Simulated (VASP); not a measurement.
# PW (zincblende type): single point with LDA

Crystal: PW (zincblende type).

```
W P
1.0
     0.00000    2.34878    2.34878
     2.34878    0.00000    2.34878
     2.34878    2.34878    0.00000
W P
1 1
Direct
  0.00000 0.00000 0.00000
  0.25000 0.25000 0.25000
```

```yaml
Program: VASP 6.6.1
Task: single point
Functional: LDA
Potentials_or_basis: VASP PAW LDA potentials, release 64 (W_sv, P)
Cutoff: 500 eV
k_mesh: 12 × 12 × 12
Occupations: fermi-dirac, width 0.1 eV
Spin: no spin polarisation
Dipole_correction: no
Further_INCAR_settings: ALGO = Normal; EDIFF = 1e-06; NBANDS = 16
```

| Item | Value |
| --- | --- |
| Pressure | 131.8 GPa |
| Band gap on the k mesh | zero (an odd number of electrons rules out a gap without spin polarisation) |

Levels at points of the mesh, in eV from the Fermi level:
| k point | band 5 | band 6 | band 7 | band 8 | band 9 | band 10 | band 11 | band 12 | band 13 | band 14 |
| --- | --- | --- | --- | --- | --- | --- | --- | --- | --- | --- |
| (0.00, 0.00, 0.00) | -14.51 | -5.91 | -5.91 | -5.91 | -1.03 | -1.03 | 5.16 | 7.52 | 7.52 | 7.52 |
| (0.50, 0.00, 0.00) | -11.95 | -6.14 | -5.26 | -5.26 | 0.26 | 0.26 | 0.83 | 5.05 | 5.05 | 5.72 |
| (0.50, 0.50, 0.00) | -10.87 | -8.33 | -2.94 | -2.25 | -2.25 | 1.07 | 1.52 | 1.97 | 1.97 | 11.55 |

Run time: 14 s on 1 thread of Intel Xeon 8481C, on a shared host, peak memory 0.15 GiB.

Caveat: the cell stands under pressure; spin-orbit coupling is left out, which moves the levels of the heavy elements; an odd number of electrons without spin polarisation forces a metal; a magnetic or distorted state may lie lower.
